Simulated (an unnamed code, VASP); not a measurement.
**One calculation of Hf2NO, two programs**

Contents of INCAR:

```
PREC = Accurate ; ENCUT = 520
EDIFF = 1E-6 ; ISMEAR = 0
SIGMA = 0.1 ; LREAL = False
LASPH = True ; NELM = 60
ALGO = Normal ; ISIF = 2
LWAVE = False ; LCHARG = False
GGA = PE ; NBANDS = 24
```

Contents of KPOINTS:

```
regular mesh
0
Gamma
  6 6 6
```

POSCAR

```
Hf2NO
1.0
    1.6133818900      0.9314864700      5.5109107000
   -1.6133818900      0.9314864700      5.5109107000
    0.0000000000     -1.8629729300      5.5109107000
Hf N O
2 1 1
Direct
    0.2300000000      0.2300000000      0.2300000000
    0.7700000000      0.7700000000      0.7700000000
    0.0000000000      0.0000000000      0.0000000000
    0.5000000000      0.5000000000      0.5000000000
```

Input for the unnamed code:

```yaml
crystal:
  lattice:
    - [1.61338189, 0.93148647, 5.5109107]
    - [-1.61338189, 0.93148647, 5.5109107]
    - [0.0, -1.86297293, 5.5109107]
  atoms:
    - { symbol: Hf, position: [0.23, 0.23, 0.23] }
    - { symbol: Hf, position: [0.77, 0.77, 0.77] }
    - { symbol: "N", position: [0.0, 0.0, 0.0] }
    - { symbol: O, position: [0.5, 0.5, 0.5] }
basis:
  ecutwfc: 420
kpoints:
  mp_grid: { grid: [6, 6, 6] }
hamiltonian:
  xc: pbe
scf:
  occupations: { method: gaussian, width: 0.1 }
  lower_state_search: "off"
output:
  forces: true
  stress: true
  eigenvalues: true
```

Change from the starting cell: species swapped into the KPrO2 type (R-3m, No. 166).

Alike in both runs: task single point; functional PBE; k mesh 6 × 6 × 6; occupations gaussian, width 0.1 eV; no spin polarisation.

|  | VASP | unnamed code |
| --- | --- | --- |
| version | VASP 6.6.1 | unnamed code |
| potentials or method | VASP PAW PBE potentials, release 64 (Hf_pv, N, O) | scalar-relativistic, plane waves, PAW |
| plane-wave cutoff (eV) | 520 | 420 |
| valence electrons in the cell | 31 | 63 |

|  | VASP | unnamed code | unnamed code less VASP |
| --- | --- | --- | --- |
| gap on the k mesh at the Fermi level (eV) | none | none | - |
| pressure (GPa) | 5.5 | 8.0 | +2.53 |
| traceless stress, the component that is largest in VASP (GPa) | -21.04 | -21.17 | -0.123 |
| rms of the force components (eV/Å) | 3.057 | 3.111 | +0.0540 |

Atom by atom the forces differ by 0.054 eV/Å (rms over components). A gap of «none» marks a metal or a gap that the smearing closes. VASP's potentials hold 31 valence electrons a cell and the unnamed code's 63, so a difference there can come from the potentials and not from the codes.

The k mesh is coarse, so the values compare programs but aren't converged. Neither program's run includes spin-orbit coupling.

Run times:

- unnamed code: 4.2 s of wall time on 1 thread of an Intel Xeon Platinum 8259CL (Skylake/Cascade Lake), started by `dft run input.yaml --threads 1 --pin off --max-ram 2560MiB --backend cpu --events-out ev --progress --plain --runs-dir out`.

Each run was timed once on a host shared with other jobs, which can slow it. A time includes anything else that the run computed. The unnamed code was a development build. These times show the scale of the cost.
